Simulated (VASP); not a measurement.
# B3O (R-3c) in VASP: further runs

The runs below take B3O through single point, with PBE.

All numbers are computed with VASP 6.6.1; they aren't measurements. Logs are shortened: lines on timing, memory, paths and dates and some standing lists are left out, and cuts for length are marked.

## 1. The cell of the first run

Symmetry: R-3c, No. 167, trigonal system. Conventional cell: a = 4.332 Å, b = 4.332 Å, c = 9.818 Å, α = 90.00°, β = 90.00°, γ = 120.00°. Within 2.4 Å of B (site symmetry 2) lie 8 B at 1.77 to 2.36 Å and 2 O at 1.88 Å. Within 2.5 Å of O (site symmetry -3) lie 6 B at 1.88 Å.

## 2. Single point, PBE

The input, INCAR:

```
SYSTEM = B3O
ALGO = Normal ; EDIFF = 1E-6
ENCUT = 600 ; GGA = PE
GGA_COMPAT = .FALSE. ; ISIF = 2
ISMEAR = 0 ; LASPH = .TRUE.
LCHARG = .FALSE. ; LREAL = .FALSE.
LWAVE = .FALSE. ; NBANDS = 25
NELM = 120 ; PREC = Accurate
SIGMA = 0.1
```

The input, KPOINTS:

```
k-points
0
G
  6 6 6
  0 0 0
```

The input, POSCAR:

```
B3O
1.0
    2.1657833360      1.2504155920      3.2725412560
   -2.1657833360      1.2504155920      3.2725412560
    0.0000000000     -2.5008311841      3.2725412560
B O
6 2
Direct
   -0.0138413889      0.5138413889      0.7500000000
    0.7500000000     -0.0138413889      0.5138413889
    0.5138413889      0.7500000000     -0.0138413889
    1.0138413889      0.4861586111      0.2500000000
    0.2500000000      1.0138413889      0.4861586111
    0.4861586111      0.2500000000      1.0138413889
    0.5000000000      0.5000000000      0.5000000000
    0.0000000000      0.0000000000      0.0000000000
```

Potentials or basis: VASP PAW PBE potentials, release 64 (B, O).

The run is started by

```console
cat potpaw_PBE.64/B/POTCAR potpaw_PBE.64/O/POTCAR > POTCAR
mpirun -np 1 vasp_std > vasp.out
```

OUTCAR:

```text
SYSTEM = B3O
   EDIFF = 1E-6
   ENCUT = 600
   GGA = PE
   ISIF = 2
   ISMEAR = 0
   LASPH = .TRUE.
   LREAL = .FALSE.
   NELM = 120
   PREC = Accurate

 ion  position               nearest neighbor table
   1  0.986  0.514  0.750-   2 1.77   3 1.77   7 1.88   8 1.88   4 2.06   4 2.06
   2  0.750  0.986  0.514-   3 1.77   1 1.77   8 1.88   7 1.88   5 2.06   5 2.06
   3  0.514  0.750  0.986-   2 1.77   1 1.77   7 1.88   8 1.88   6 2.06   6 2.06
   4  0.014  0.486  0.250-   5 1.77   6 1.77   8 1.88   7 1.88   1 2.06   1 2.06
   5  0.250  0.014  0.486-   6 1.77   4 1.77   8 1.88   7 1.88   2 2.06   2 2.06
   6  0.486  0.250  0.014-   5 1.77   4 1.77   7 1.88   8 1.88   3 2.06   3 2.06
   7  0.500  0.500  0.500-   4 1.88   1 1.88   3 1.88   6 1.88   2 1.88   5 1.88
   8  0.000  0.000  0.000-   1 1.88   4 1.88   5 1.88   2 1.88   3 1.88   6 1.88

  LATTYP: Found a trigonal (rhomboedric) cell.
 ALAT       =     4.1186991737
 COS(alpha) =     0.4469812374

  Lattice vectors:

 A1 = (   2.1657833360,   1.2504155920,   3.2725412560)
 A2 = (  -2.1657833360,   1.2504155920,   3.2725412560)
 A3 = (   0.0000000000,  -2.5008311841,   3.2725412560)

Analysis of symmetry for initial positions (statically):
=====================================================================
 Subroutine PRICEL returns:
 Original cell was already a primitive cell.

 Routine SETGRP: Setting up the symmetry group for a
 trigonal (rhombohedral) supercell.

 Subroutine GETGRP returns: Found 12 space group operations
 (whereof  6 operations were pure point group operations)
 out of a pool of 12 trial point group operations.

The static configuration has the point symmetry S_6 .
 The point group associated with its full space group is D_3d.

Analysis of symmetry for dynamics (positions and initial velocities):
=====================================================================
 Subroutine PRICEL returns:
 Original cell was already a primitive cell.

 Routine SETGRP: Setting up the symmetry group for a
 trigonal (rhombohedral) supercell.

 Subroutine GETGRP returns: Found 12 space group operations
 (whereof  6 operations were pure point group operations)
 out of a pool of 12 trial point group operations.

The dynamic configuration has the point symmetry S_6 .
 The point group associated with its full space group is D_3d.

 Subroutine INISYM returns: Found 12 space group operations
 (whereof  6 operations are pure point group operations),
 and found     1 'primitive' translations

----------------------------------------------------------------------------------------

                                     Primitive cell

  volume of cell :      53.1748
[... 111 lines left out ...]
   PSTRESS=    0.0 pullay stress
   NELECT =      30.0000    total number of electrons
   NUPDOWN=      -1.0000    fix difference up-down
   EMIN   =  10.00;   EMAX   =-10.00  energy-range for DOS
   EFERMI =   0.00;   METHOD = LEGACY
   ISMEAR =     0;   SIGMA  =   0.10  broadening in eV -4-tet -1-fermi 0-gaus
   EFERMI_NEDOS =   21; number of points for ismear=-14 and -15
   IALGO  =     38    algorithm
   IMIX   =      4    mixing-type and parameters
     AMIX     =   0.40;   BMIX     =  1.00
     AMIX_MAG =   1.60;   BMIX_MAG =  1.00
  volume/ion in A,a.u.               =       6.65        44.86
  Fermi-wavevector in a.u.,A,eV,Ry     =   1.352737  2.556302 24.897261  1.829897
  Thomas-Fermi vector in A             =   2.480051
   LORBIT       =      0    0 simple, 1 ext, 2 COOP (PROOUT), +10 PAW based schemes
   GGA     = PE    functional components
   LHFCALC =     F    Hartree Fock is set to
   AEXX    =    0.0000 exact exchange contribution
   IVDW    =     0    specifies the selected vdW correction
   LEPSILON=     F    determine dielectric tensor
   LRPA    =     F    only Hartree local field effects (RPA)
 non-spin polarized calculation
 Gauss-broadening in eV      SIGMA  =   0.10
  energy-cutoff  :      600.00
  volume of cell :       53.17
 maximum number of plane-waves:      1796
 NGX is ok and might be reduce to    36
   NGX = 17   NGY = 17   NGZ = 17

 number of electron      29.9999997 magnetization

 Free energy of the ion-electron system (eV)
  ---------------------------------------------------
  ext. energy  EPLUGINS =         0.00000000
  ---------------------------------------------------
  free energy    TOTEN  =       -43.48579066 eV

  energy without entropy =      -43.47891937  energy(sigma->0) =      -43.48235501

 E-fermi :   8.0471     XC(G=0): -12.5142

 val. band max:        8.0197721940   @ k =   0.5000   0.5000   0.0000
 cond. band min:       8.1169842551   @ k =   0.5000   0.1667   0.1667
 fundamental gap:      0.0972120611
 Fermi energy:         8.0471060972

 k-point     1 :       0.0000    0.0000    0.0000
  band No.  band energies     occupation
      1     -14.3889      2.00000
      2     -12.3912      2.00000
      3      -3.6465      2.00000
      4      -1.8104      2.00000
      5      -1.8104      2.00000
      6      -1.1976      2.00000
[... 661 lines left out ...]
     24      15.4037      0.00000
     25      16.3213      0.00000

 [... further k-points ...]

------------------------ aborting loop because EDIFF is reached ----------------------------------------

  FORCE on cell =-STRESS in cart. coord.  units (eV):
  Direction    XX          YY          ZZ          XY          YZ          ZX
  --------------------------------------------------------------------------------------
  -------------------------------------------------------------------------------------
  Total       -0.0887777     -0.0887777     -0.1541832      0.0000000      0.0000000      0.0000000
  in kB       -2.6749082     -2.6749082     -4.6456005      0.0000000      0.0000000      0.0000000
  external PRESSURE =      -3.3318057 kB  Pullay stress =       0.0000000 kB

 VOLUME and BASIS-vectors are now :
 -----------------------------------------------------------------------------
  energy-cutoff  :      600.00
  volume of cell :       53.17
      direct lattice vectors                 reciprocal lattice vectors
     2.165783336  1.250415592  3.272541256     0.230863352  0.133289018  0.101857641
    -2.165783336  1.250415592  3.272541256    -0.230863352  0.133289018  0.101857641
     0.000000000 -2.500831184  3.272541256     0.000000000 -0.266578037  0.101857641

 POSITION                                       TOTAL-FORCE (eV/Angst)
 -----------------------------------------------------------------------------------
      1.02294     -0.00000      7.36322         0.007555     -0.000000      0.000000
     -0.51147      0.88589      7.36322        -0.003777      0.006543     -0.000000
     -0.51147     -0.88589      7.36322        -0.003777     -0.006543     -0.000000
     -1.02294     -0.00000      2.45441        -0.007555      0.000000     -0.000000
      0.51147     -0.88589      2.45441         0.003777     -0.006543     -0.000000
      0.51147      0.88589      2.45441         0.003777      0.006543     -0.000000
      0.00000     -0.00000      4.90881        -0.000000     -0.000000     -0.000000
      0.00000      0.00000      0.00000        -0.000000     -0.000000     -0.000000
 -----------------------------------------------------------------------------------
    total drift:                                0.000000      0.000000      0.000000

  FREE ENERGIE OF THE ION-ELECTRON SYSTEM (eV)
  ---------------------------------------------------
  free  energy   TOTEN  =       -43.4857906640 eV

  energy  without entropy=      -43.4789193658  energy(sigma->0) =      -43.48235501
```

stdout:

```text
POSCAR found type information on POSCAR B O
 POSCAR found :  2 types and       8 ions
 scaLAPACK will be used
 LDA part: xc-table for (Slater+PW92), standard interpolation
 POSCAR, INCAR and KPOINTS ok, starting setup
 FFT: planning ... GRIDC
 FFT: planning ... GRID_SOFT
 FFT: planning ... GRID
 WAVECAR not read
 entering main loop
```

Wall time 56 s (1 thread of Intel Xeon 8481C, shared host); peak memory 0.21 GiB.

What came out:

- Free energy: -43.4858 eV
- Pressure: -0.3 GPa
- Largest force: 0.008 eV/Å
- Band gap on the k mesh: zero (bands 15 and 16 overlap by 2.27 eV)

Forces in eV/Å, atoms in the order of the input:
```
B    0.008  0.000  0.000
B   -0.004  0.007  0.000
B   -0.004 -0.007  0.000
B   -0.008  0.000  0.000
B    0.004 -0.007  0.000
B    0.004  0.007  0.000
O    0.000  0.000  0.000
O    0.000  0.000  0.000
```

Levels at points of the mesh, in eV from the Fermi level:
| k point | band 13 | band 14 | band 15 | band 16 | band 17 | band 18 |
| --- | --- | --- | --- | --- | --- | --- |
| (0.00, 0.00, 0.00) | -5.97 | -2.26 | -2.26 | 1.20 | 2.60 | 2.60 |
| (0.50, 0.00, 0.00) | -1.83 | -1.83 | -1.13 | -1.13 | 2.80 | 2.80 |
| (0.50, 0.50, 0.00) | -1.32 | -0.98 | -0.28 | -0.03 | 1.38 | 2.77 |
| (0.50, 0.50, 0.50) | -2.36 | -2.36 | -1.03 | -1.03 | 3.98 | 3.98 |

## 3. Single point, PBE

This run uses another cell than the first one, of 7.37 Å³/atom.

INCAR is that of step 2.

KPOINTS is that of step 2.

The input, POSCAR:

```
B3O
1.0
    2.1626876958      1.2486283233      3.6395521541
   -2.1626876958      1.2486283233      3.6395521541
    0.0000000000     -2.4972566467      3.6395521541
B O
6 2
Direct
    0.1775000000      0.3225000000      0.7500000000
    0.7500000000      0.1775000000      0.3225000000
    0.3225000000      0.7500000000      0.1775000000
    0.8225000000      0.6775000000      0.2500000000
    0.2500000000      0.8225000000      0.6775000000
    0.6775000000      0.2500000000      0.8225000000
    0.5000000000      0.5000000000      0.5000000000
    0.0000000000      0.0000000000      0.0000000000
```

Potentials or basis: VASP PAW PBE potentials, release 64 (B, O).

The run is started by

```console
cat potpaw_PBE.64/B/POTCAR potpaw_PBE.64/O/POTCAR > POTCAR
mpirun -np 1 vasp_std > vasp.out
```

It took 1.7 min on 1 thread of Intel Xeon 8481C, shared host; peak memory 0.21 GiB.

Results (log left out):

```yaml
Free_energy: -27.8491 eV
Pressure: 45.4 GPa
Largest_force: 1.845 eV/Å
Band_gap_on_the_k_mesh: zero (bands 15 and 16 overlap by 2.17 eV)
```

Forces in eV/Å, atoms in the order of the input:
```
B   -1.845  0.000  0.000
B    0.922 -1.598  0.000
B    0.922  1.598  0.000
B    1.845  0.000  0.000
B   -0.922  1.598  0.000
B   -0.922 -1.598  0.000
O    0.000  0.000  0.000
O    0.000  0.000  0.000
```

Stress tensor (GPa, compression positive):
```
47.42  0.00  0.00
 0.00 47.42  0.00
 0.00  0.00 41.32
```

Levels at points of the mesh, in eV from the Fermi level:
| k point | band 12 | band 13 | band 14 | band 15 | band 16 | band 17 | band 18 | band 19 |
| --- | --- | --- | --- | --- | --- | --- | --- | --- |
| (0.00, 0.00, 0.00) | -6.01 | -2.11 | -2.11 | 0.56 | 1.96 | 1.96 | 2.11 | 3.29 |
| (0.50, 0.00, 0.00) | -3.28 | -3.02 | -3.02 | -0.81 | -0.81 | 0.74 | 0.74 | 1.27 |
| (0.50, 0.50, 0.00) | -1.95 | -1.74 | -1.50 | -0.47 | -0.16 | 0.12 | 0.64 | 1.18 |
| (0.50, 0.50, 0.50) | -3.12 | -3.12 | -3.12 | -0.91 | -0.91 | 1.12 | 1.12 | 1.12 |

Caveat: the stress differs along the axes, from 41 to 47 GPa; forces of over 1 eV/Å act on the atoms, so gaps and moduli don't describe the material at rest.

The gap in the log of VASP goes by the Fermi energy; the results here count the filled bands.